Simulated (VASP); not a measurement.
Set up this calculation in VASP 6.6.1, as the native input.

```
Task                   : single point
Functional             : PBE
Potentials or basis    : VASP PAW PBE potentials, release 64 (Al, As)
Cutoff                 : 500 eV
k mesh                 : 4 × 4 × 3
Occupations            : gaussian, width 0.2 eV
Spin                   : no spin polarisation
Dipole correction      : no
Further INCAR settings : ALGO = Normal; EDIFF = 1e-06; NBANDS = 24
```

The structure of Al2As5 lies in POSCAR:

```
Al2As5
1.0
    4.6820622251      0.0000000000      0.0000000000
   -2.3410311125      4.0547848290      0.0000000000
    0.0000000000      0.0000000000      8.3559510270
Al As
2 5
Direct
    0.3333333333      0.6666666667      0.0000000000
    0.6666666667      0.3333333333      0.0000000000
    0.3333333333      0.6666666667      0.6805647996
    0.3333333333      0.6666666667      0.3194352004
    0.6666666667      0.3333333333      0.3194352004
    0.6666666667      0.3333333333      0.6805647996
    0.0000000000      0.0000000000      0.5000000000
```

The cell was generated, and may not be a known phase.

These files were run (other wordings do the same):

INCAR

```
  PREC = Accurate
  ENCUT = 500
  EDIFF = 1E-6
  ISMEAR = 0
  SIGMA = 0.2
  LREAL = False
  LASPH = True
  NELM = 120
  ALGO = Normal
  ISIF = 2
  LWAVE = False
  LCHARG = True
  GGA = PE
  LELF = True
  LVHAR = True
  NBANDS = 24
  GGA_COMPAT = False
```

KPOINTS

```
regular mesh
0
Gamma
  4 4 3
```

Potentials or basis: VASP PAW PBE potentials, release 64 (Al, As).

Run with:

```sh
$ cat potpaw_PBE.64/Al/POTCAR potpaw_PBE.64/As/POTCAR > POTCAR
$ mpirun -np 1 vasp_std > vasp.out
```

It gave:

| Property | Result |
| --- | --- |
| Pressure | -0.2 GPa |
| Largest force | 0.072 eV/Å |
| Band gap on the k mesh | zero (an odd number of electrons rules out a gap without spin polarisation) |

Caveat: the k points lie up to 0.39 Å⁻¹ apart, too coarse for converged energies and pressures of a metal; an odd number of electrons without spin polarisation forces a metal; a magnetic or distorted state may lie lower.

It took 94 s on 1 thread of Intel(R) Xeon(R) Processor (Emerald Rapids), with other jobs on the host, peak memory 0.26 GiB.
